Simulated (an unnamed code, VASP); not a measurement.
TaB3Mo2 in VASP and in the unnamed code

```xyz
6
Lattice="3.1828 0.0000 0.0000 -1.5914 2.7564 0.0000 0.0000 0.0000 7.8095" Properties=species:S:1:pos:R:3 pbc="T T T"
Ta    0.0000    0.0000    0.0000
B     1.5914    0.9188    1.3477
B     0.0000    1.8376    6.4618
B     0.0000    0.0000    3.9048
Mo    1.5914    0.9188    5.1885
Mo    0.0000    1.8376    2.6210
```

Change from the starting cell: species swapped into the Eu2H3Cl type (P-3m1, No. 164).

Alike in both runs: functional PBE; k mesh 6 × 6 × 4; occupations gaussian, width 0.1 eV; no spin polarisation.

The unnamed code relaxed the structure, and its values are those at the end. VASP's run is a single point on that final structure, the one shown.

```csv
,VASP,unnamed code
version,VASP 6.6.1,unnamed code
potentials or method,"VASP PAW PBE potentials, release 64 (Ta_pv, B, Mo_sv)","scalar-relativistic, plane waves, PAW"
plane-wave cutoff (eV),520,420
valence electrons in the cell,48,50
```

|  | VASP | unnamed code | unnamed code less VASP |
| --- | --- | --- | --- |
| gap on the k mesh at the Fermi level (eV) | none | none | - |
| pressure (GPa) | 0.2 | -0.1 | -0.37 |
| rms of the force components (eV/Å) | 0.013 | 0.011 | -0.0021 |

A gap of «none» marks a metal or a gap that the smearing closes. VASP's potentials hold 48 valence electrons a cell and the unnamed code's 50, so a difference there can come from the potentials and not from the codes.

The k mesh is coarse, so the values compare programs but aren't converged. Neither program's run includes spin-orbit coupling.

Run times:

|  | VASP | unnamed code |
| --- | --- | --- |
| wall time | not given | 54 s |
| run on | 1 core | 1 thread |
| processor | Intel Xeon 6975P-C (Granite Rapids) | Arm Neoverse V1 |
| launch command | `mpirun -np 1 vasp_std > vasp.out` | `dft run input.yaml --threads 1 --pin off --max-ram 2560MiB --backend cpu --events-out ev --progress --plain --runs-dir out` |

Each time is that of a single run on a shared host, so it is rough. The unnamed code's time covers its whole relaxation, of 17 steps. The unnamed code was a development build. These times show the scale of the cost.
